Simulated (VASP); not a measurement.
# CsZnSbO3 (P4/mmm) in VASP: single point with PBE

Aim: the single point of CsZnSbO3 with PBE.

Program: VASP 6.6.1. These are calculated values, not measurements. Logs are shortened: lines on timing, memory, paths and dates and some standing lists are left out, and cuts for length are marked.

## 1. The cell of the first run

The structure is tetragonal, space group P4/mmm (No. 123). Conventional cell: a = 4.071 Å, b = 4.071 Å, c = 8.843 Å, α = 90.00°, β = 90.00°, γ = 90.00°. Within 3.4 Å of Cs (site symmetry 4/mmm) lie 2 O at 2.57 Å and 4 Zn at 2.88 Å. Zn (site symmetry 4/mmm) has 4 Cs at 2.88 Å and 8 O at 3.86 Å within 3.9 Å. Within 2.5 Å of Sb (site symmetry 4/mmm) lie 2 O at 1.85 Å. Within 2.6 Å of O (site symmetry 4mm) lie 1 Sb at 1.85 Å and 1 Cs at 2.57 Å. Within 3.8 Å of O (site symmetry 4/mmm) lie 4 Sb at 2.88 Å and 8 O at 3.42 Å.

The cell was generated, and may not be a known phase.

## 2. Single point, PBE

INCAR reads:

```
SYSTEM = CsZnSbO3
PREC = Accurate
ENCUT = 600
EDIFF = 1E-6
ISMEAR = 0
SIGMA = 0.15
LREAL = .FALSE.
LASPH = .TRUE.
NELM = 120
ALGO = Normal
ISIF = 2
LWAVE = .FALSE.
LCHARG = .FALSE.
GGA = PE
NBANDS = 31
GGA_COMPAT = .FALSE.
```

KPOINTS reads:

```
regular mesh
0
G
  3 3 2
  0 0 0
```

POSCAR reads:

```
CsZnSbO3
1.0
    4.0708547945      0.0000000000      0.0000000000
    0.0000000000      4.0708547945      0.0000000000
    0.0000000000      0.0000000000      8.8427460080
Cs Zn Sb O
1 1 1 3
Direct
    0.5000000000      0.5000000000      0.5000000000
    0.0000000000      0.0000000000      0.5000000000
    0.5000000000      0.5000000000      0.0000000000
    0.5000000000      0.5000000000      0.7904161926
    0.5000000000      0.5000000000      0.2095838074
    0.0000000000      0.0000000000      0.0000000000
```

Potentials or basis: VASP PAW PBE potentials, release 64 (Cs_sv, Zn, Sb, O).

Command:

```bash
> cat potpaw_PBE.64/Cs_sv/POTCAR potpaw_PBE.64/Zn/POTCAR potpaw_PBE.64/Sb/POTCAR potpaw_PBE.64/O/POTCAR > POTCAR
> mpirun -np 1 vasp_std > vasp.out
```

OUTCAR:

```text
SYSTEM = CsZnSbO3
   PREC = Accurate
   ENCUT = 600
   EDIFF = 1E-6
   ISMEAR = 0
   LREAL = .FALSE.
   LASPH = .TRUE.
   NELM = 120
   ISIF = 2
   GGA = PE

 ion  position               nearest neighbor table
   1  0.500  0.500  0.500-   4 2.57   5 2.57   2 2.88   2 2.88   2 2.88   2 2.88
   2  0.000  0.000  0.500-   1 2.88   1 2.88   1 2.88   1 2.88
   3  0.500  0.500  0.000-   4 1.85   5 1.85
   4  0.500  0.500  0.790-   3 1.85   1 2.57
   5  0.500  0.500  0.210-   3 1.85   1 2.57
   6  0.000  0.000  0.000-

  LATTYP: Found a simple tetragonal cell.
 ALAT       =     4.0708547945
 C/A-ratio  =     2.1722086526

  Lattice vectors:

 A1 = (   4.0708547945,   0.0000000000,   0.0000000000)
 A2 = (   0.0000000000,   4.0708547945,   0.0000000000)
 A3 = (   0.0000000000,   0.0000000000,   8.8427460080)

Analysis of symmetry for initial positions (statically):
=====================================================================
 Subroutine PRICEL returns:
 Original cell was already a primitive cell.

 Routine SETGRP: Setting up the symmetry group for a
 simple tetragonal supercell.

 Subroutine GETGRP returns: Found 16 space group operations
 (whereof 16 operations were pure point group operations)
 out of a pool of 16 trial point group operations.

The static configuration has the point symmetry D_4h.

Analysis of symmetry for dynamics (positions and initial velocities):
=====================================================================
 Subroutine PRICEL returns:
 Original cell was already a primitive cell.

 Routine SETGRP: Setting up the symmetry group for a
 simple tetragonal supercell.

 Subroutine GETGRP returns: Found 16 space group operations
 (whereof 16 operations were pure point group operations)
 out of a pool of 16 trial point group operations.

The dynamic configuration has the point symmetry D_4h.

 Subroutine INISYM returns: Found 16 space group operations
 (whereof 16 operations are pure point group operations),
 and found     1 'primitive' translations

----------------------------------------------------------------------------------------

                                     Primitive cell

  volume of cell :     146.5407

  direct lattice vectors                    reciprocal lattice vectors
     4.070854794  0.000000000  0.000000000     0.245648654  0.000000000  0.000000000
     0.000000000  4.070854794  0.000000000     0.000000000  0.245648654  0.000000000
     0.000000000  0.000000000  8.842746008     0.000000000  0.000000000  0.113087043

  length of vectors
     4.070854794  4.070854794  8.842746008     0.245648654  0.245648654  0.113087043

  position of ions in fractional coordinates (direct lattice)
     0.500000000  0.500000000  0.500000000
     0.000000000  0.000000000  0.500000000
     0.500000000  0.500000000  0.000000000
     0.500000000  0.500000000  0.790416193
     0.500000000  0.500000000  0.209583807
     0.000000000  0.000000000  0.000000000

  ion indices of the primitive-cell ions
   primitive index   ion index
                 1           1
                 2           2
                 3           3
                 4           4
                 5           5
                 6           6

----------------------------------------------------------------------------------------

 KPOINTS: regular mesh

Automatic generation of k-mesh.
 Grid dimensions read from file:
 generate k-points for:    3    3    2

 Generating k-lattice:

  Cartesian coordinates                     Fractional coordinates (reciprocal lattice)
     0.081882885  0.000000000  0.000000000     0.333333333  0.000000000  0.000000000
     0.000000000  0.081882885  0.000000000     0.000000000  0.333333333  0.000000000
     0.000000000  0.000000000  0.056543522     0.000000000  0.000000000  0.500000000

  Length of vectors
     0.081882885  0.081882885  0.056543522

  Shift w.r.t. Gamma in fractional coordinates (k-lattice)
     0.000000000  0.000000000  0.000000000

 Subroutine IBZKPT returns following result:
 ===========================================

 Found      6 irreducible k-points:

 Following reciprocal coordinates:
            Coordinates               Weight
  0.000000  0.000000  0.000000      1.000000
  0.333333  0.000000  0.000000      4.000000
  0.333333  0.333333  0.000000      4.000000
  0.000000  0.000000  0.500000      1.000000
  0.333333  0.000000  0.500000      4.000000
  0.333333  0.333333  0.500000      4.000000
   k-points           NKPTS =      6   k-points in BZ     NKDIM =      6   number of bands    NBANDS=     31
   number of dos      NEDOS =    301   number of ions     NIONS =      6
   total plane-waves  NPLWV =  93312
   dimension x,y,z NGX =    36 NGY =   36 NGZ =   72
   dimension x,y,z NGXF=    72 NGYF=   72 NGZF=  144
   ions per type =               1   1   1   3
   NGX,Y,Z   is equivalent  to a cutoff of  14.70, 14.70, 13.54 a.u.
   NGXF,Y,Z  is equivalent  to a cutoff of  29.40, 29.40, 27.07 a.u.
 SYSTEM =  CsZnSbO3
   PREC   = accura    normal or accurate (medium, high low for compatibility)
   ISTART =      0    job   : 0-new  1-cont  2-samecut
   ICHARG =      2    charge: 1-file 2-atom 10-const
   ISPIN  =      1    spin polarized calculation?
   LNONCOLLINEAR =      F non collinear calculations
   LSORBIT =      F    spin-orbit coupling
   LASPH  =      T    aspherical Exc in radial PAW
   ENCUT  =  600.0 eV  44.10 Ry    6.64 a.u.   8.13  8.13 17.66*2*pi/ulx,y,z
   NELM   =    120;   NELMIN=  2; NELMDL= -5     # of ELM steps
   EDIFF  = 0.1E-05   stopping-criterion for ELM
   LREAL  =      F    real-space projection
[... 7 lines left out ...]
   TEBEG  =    0.0;   TEEND  =   0.0 temperature during run
   PSTRESS=    0.0 pullay stress
   NELECT =      44.0000    total number of electrons
   NUPDOWN=      -1.0000    fix difference up-down
   EMIN   =  10.00;   EMAX   =-10.00  energy-range for DOS
   EFERMI =   0.00;   METHOD = LEGACY
   ISMEAR =     0;   SIGMA  =   0.15  broadening in eV -4-tet -1-fermi 0-gaus
   EFERMI_NEDOS =   21; number of points for ismear=-14 and -15
   IALGO  =     38    algorithm
   IMIX   =      4    mixing-type and parameters
     AMIX     =   0.40;   BMIX     =  1.00
     AMIX_MAG =   1.60;   BMIX_MAG =  1.00
  volume/ion in A,a.u.               =      24.42       164.82
  Fermi-wavevector in a.u.,A,eV,Ry     =   1.096242  2.071596 16.350741  1.201746
  Thomas-Fermi vector in A             =   2.232580
   LORBIT       =      0    0 simple, 1 ext, 2 COOP (PROOUT), +10 PAW based schemes
   GGA     = PE    functional components
   LHFCALC =     F    Hartree Fock is set to
   AEXX    =    0.0000 exact exchange contribution
   IVDW    =     0    specifies the selected vdW correction
   LEPSILON=     F    determine dielectric tensor
   LRPA    =     F    only Hartree local field effects (RPA)
 non-spin polarized calculation
 Gauss-broadening in eV      SIGMA  =   0.15
  energy-cutoff  :      600.00
  volume of cell :      146.54
 maximum number of plane-waves:      4908
 NGX is ok and might be reduce to    36

 number of electron      43.9999977 magnetization

 Free energy of the ion-electron system (eV)
  ---------------------------------------------------
  ext. energy  EPLUGINS =         0.00000000
  ---------------------------------------------------
  free energy    TOTEN  =       -20.47866250 eV

  energy without entropy =      -20.45539350  energy(sigma->0) =      -20.46702800

 E-fermi :   1.2013     XC(G=0):  -8.2698

 val. band max:        1.0537137766   @ k =   0.3333   0.0000   0.5000
 cond. band min:       1.4811692321   @ k =   0.0000   0.0000   0.5000
 fundamental gap:      0.4274554555
 Fermi energy:         1.2013081171

 k-point     1 :       0.0000    0.0000    0.0000
  band No.  band energies     occupation
      1     -21.0746      2.00000
      2     -16.8196      2.00000
      3     -16.7675      2.00000
      4     -14.0879      2.00000
      5      -7.9320      2.00000
      6      -7.8441      2.00000
[... 23 lines left out ...]
     30       7.7765      0.00000
     31       8.0932      0.00000

 k-point     2 :       0.3333    0.0000    0.0000
  band No.  band energies     occupation
      1     -20.9841      2.00000
      2     -16.7688      2.00000
      3     -16.7526      2.00000
      4     -14.0812      2.00000
      5      -9.1247      2.00000
      6      -8.1906      2.00000
[... 23 lines left out ...]
     30       7.6549      0.00000
     31       8.5578      0.00000

 k-point     3 :       0.3333    0.3333    0.0000
  band No.  band energies     occupation
      1     -20.9115      2.00000
      2     -16.7385      2.00000
      3     -16.7366      2.00000
      4     -14.0424      2.00000
      5      -8.9467      2.00000
      6      -8.6341      2.00000
[... 23 lines left out ...]
     30       7.8627      0.00000
     31       9.3066      0.00000

 k-point     4 :       0.0000    0.0000    0.5000
  band No.  band energies     occupation
      1     -21.0748      2.00000
      2     -16.9158      2.00000
      3     -16.6597      2.00000
      4     -14.0941      2.00000
      5      -8.4239      2.00000
      6      -7.8437      2.00000
[... 23 lines left out ...]
     30       6.9493      0.00000
     31       8.0110      0.00000

 k-point     5 :       0.3333    0.0000    0.5000
  band No.  band energies     occupation
      1     -20.9843      2.00000
      2     -16.8670      2.00000
      3     -16.6453      2.00000
      4     -14.0828      2.00000
      5      -9.1245      2.00000
      6      -8.4231      2.00000
[... 23 lines left out ...]
     30       7.4996      0.00000
     31       8.1035      0.00000

 k-point     6 :       0.3333    0.3333    0.5000
  band No.  band energies     occupation
      1     -20.9117      2.00000
      2     -16.8351      2.00000
      3     -16.6320      2.00000
      4     -14.0427      2.00000
      5      -8.9464      2.00000
      6      -8.6337      2.00000
[... 23 lines left out ...]
     30       7.8765      0.00000
     31       8.4829      0.00000

------------------------ aborting loop because EDIFF is reached ----------------------------------------

  FORCE on cell =-STRESS in cart. coord.  units (eV):
  Direction    XX          YY          ZZ          XY          YZ          ZX
  --------------------------------------------------------------------------------------
  -------------------------------------------------------------------------------------
  Total        0.2185410      0.2185410      1.8590634      0.0000000     -0.0000000     -0.0000000
  in kB        2.3893796      2.3893796     20.3257418      0.0000000     -0.0000000     -0.0000000
  external PRESSURE =       8.3681670 kB  Pullay stress =       0.0000000 kB

 VOLUME and BASIS-vectors are now :
 -----------------------------------------------------------------------------
  energy-cutoff  :      600.00
  volume of cell :      146.54
      direct lattice vectors                 reciprocal lattice vectors
     4.070854794  0.000000000  0.000000000     0.245648654  0.000000000  0.000000000
     0.000000000  4.070854794  0.000000000     0.000000000  0.245648654  0.000000000
     0.000000000  0.000000000  8.842746008     0.000000000  0.000000000  0.113087043

 POSITION                                       TOTAL-FORCE (eV/Angst)
 -----------------------------------------------------------------------------------
      2.03543      2.03543      4.42137         0.000000     -0.000000      0.000000
      0.00000      0.00000      4.42137         0.000000     -0.000000      0.000000
      2.03543      2.03543      0.00000         0.000000     -0.000000      0.000000
      2.03543      2.03543      6.98945        -0.000000     -0.000000     -0.231837
      2.03543      2.03543      1.85330         0.000000      0.000000      0.231837
      0.00000      0.00000      0.00000         0.000000     -0.000000      0.000000
 -----------------------------------------------------------------------------------
    total drift:                                0.000000      0.000000      0.000000

  FREE ENERGIE OF THE ION-ELECTRON SYSTEM (eV)
  ---------------------------------------------------
  free  energy   TOTEN  =       -20.4786624953 eV

  energy  without entropy=      -20.4553934987  energy(sigma->0) =      -20.46702800
```

Wall time 46 s (1 thread of Intel Xeon 8481C, shared host); peak memory 0.31 GiB.

What came out:

* Free energy: -20.4787 eV
* Pressure: 0.8 GPa
* Largest force: 0.232 eV/Å
* Band gap on the k mesh: zero (bands 22 and 23 overlap by 0.27 eV)

Forces in eV/Å, atoms in the order of the input:
```
Cs   0.000  0.000  0.000
Zn   0.000  0.000  0.000
Sb   0.000  0.000  0.000
O    0.000  0.000 -0.232
O    0.000  0.000  0.232
O    0.000  0.000  0.000
```

Caveat: the k points lie up to 0.51 Å⁻¹ apart; semilocal functionals underestimate gaps, and a narrow one can read as zero; spin-orbit coupling is left out, which moves the levels of the heavy elements.

The gap in the log of VASP goes by the Fermi energy; the results here count the filled bands.